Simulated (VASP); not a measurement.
LiRe2, 3 atoms in the cell. Symmetry: P6/mmm, No. 191, hexagonal system. Conventional cell: a = 4.567 Å, b = 4.567 Å, c = 2.449 Å, α = 90.00°, β = 90.00°, γ = 120.00°. Li (site symmetry 6/mmm) has 2 Li at 2.45 Å and 12 Re at 2.91 Å within 3.2 Å. Within 3.2 Å of Re (site symmetry -6m2) lie 5 Re at 2.45 to 2.64 Å and 6 Li at 2.91 Å. 

| Quantity | Value |
| --- | --- |
| Program | VASP 6.6.1 |
| Task | relaxation of cell and atoms |
| Functional | PBE |
| Potentials or basis | VASP PAW PBE potentials, release 64 (Li_sv, Re) |
| Cutoff | 600 eV |
| k mesh | 12 × 12 × 18 |
| Occupations | gaussian, width 0.1 eV |
| Spin | no spin polarisation |
| Dipole correction | no |
| Further INCAR settings | ALGO = Fast; EDIFF = 1e-06; IBRION = 2; EDIFFG = -0.01; NSW = 100; ISIF = 3 |

Potentials or basis: VASP PAW PBE potentials, release 64 (Li_sv, Re).

Launch:

```console
$ cat potpaw_PBE.64/Li_sv/POTCAR potpaw_PBE.64/Re/POTCAR > POTCAR
$ mpirun -np 1 vasp_std > vasp.out
```

Hardware: 1 thread of Intel Xeon 8481C, with other jobs on the host.

**Question.** How long does it take, and how much memory?

**Answer.** It took 13 min on 1 thread of Intel Xeon 8481C, with other jobs on the host, peak memory 0.29 GiB. Counts: scf iterations 108, k points 190, ion steps 5.
